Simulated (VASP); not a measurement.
The system is SrTiO3.

```
Sr Ti O
1.0
     3.89112    0.00000    0.00000
     0.00000    3.89112    0.00000
     0.00000    0.00000    3.89112
Sr Ti O
1 1 3
Direct
  0.50000 0.50000 0.50000
  0.00000 0.00000 0.00000
  0.50000 0.00000 0.00000
  0.00000 0.50000 0.00000
  0.00000 0.00000 0.50000
```

Base run:

| Quantity | Value |
| --- | --- |
| Program | VASP 6.6.1 |
| Functional | PBEsol |
| Dispersion | D4 |
| Potentials or basis | VASP PAW PBE potentials, release 64 (Sr_sv, Ti_sv, O) |
| Cutoff | 600 eV |
| k mesh | 6 × 6 × 6 |
| Occupations | gaussian, width 0.01 eV |
| Spin | no spin polarisation |

Its results: band gap on the k mesh 1.82 eV (least direct gap 2.17 eV); pressure -1.2 GPa.

**Question.** The run is repeated on the same cell with these changes: dispersion from D4 to none. What comes out?

**Answer.** Band gap on the k mesh 1.82 eV (least direct gap 2.17 eV); pressure 0.5 GPa.

Dispersion adds attraction, which lowers the pressure at fixed volume and, as a term added to the energy, leaves the levels alone.

Caveats: the PAW data sets were made with another functional, which shifts forces and pressure a little.

A k mesh can miss the band edges.

Wall times with 5 atoms in the input: PBEsol single point, 38 s; PBEsol+D4 single point, 49 s. They ran on one MPI rank of Intel Xeon 8481C. Launch command: `mpirun -np 1 vasp_std > vasp.out`. Each time covers all that its run computed. The hosts were shared, so the times are rough.
